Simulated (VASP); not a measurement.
A run of VASP 6.6.1:

INCAR

```
SYSTEM = YHSe
PREC = Accurate ; ENCUT = 500
EDIFF = 1E-6 ; ISMEAR = 0
SIGMA = 0.01 ; LREAL = .False.
LASPH = .True. ; NELM = 200
ALGO = Normal ; ISIF = 2
LWAVE = .False. ; LCHARG = .False.
MAGMOM = 0 0 0 0 0 0 0 0 0 ; LORBIT = 11
LSORBIT = .True. ; GGA_COMPAT = .False.
LORBMOM = .True. ; LMAXMIX = 4
GGA = CA ; NBANDS = 31
```

Contents of KPOINTS:

```
Automatic mesh
0
Gamma
  5 5 5
  0 0 0
```

Contents of POSCAR:

```
YHSe
1.0
    3.8409310000      0.0000000000      0.0000000000
   -1.9204660000      3.3263440000      0.0000000000
    0.0000000000      0.0000000000      3.9155500000
Y H Se
1 1 1
Direct
    0.0000000000      0.0000000000      0.0000000000
    0.3333333333      0.6666666667      0.0000000000
    0.6666666667      0.3333333333      0.5000000000
```

Potentials or basis: VASP PAW LDA potentials, release 64 (Y_sv, H, Se).

Command:

```bash
$ cat potpaw_LDA.64/Y_sv/POTCAR potpaw_LDA.64/H/POTCAR potpaw_LDA.64/Se/POTCAR > POTCAR
$ mpirun -np 1 vasp_ncl > vasp.out
```

Hardware: 1 thread of Intel Xeon 8481C (shared host).

Task: Estimate the wall time of this run.

Result: It took 52 s on 1 thread of Intel Xeon 8481C (shared host), peak memory 0.25 GiB. Counts: scf iterations 14, k points 21.
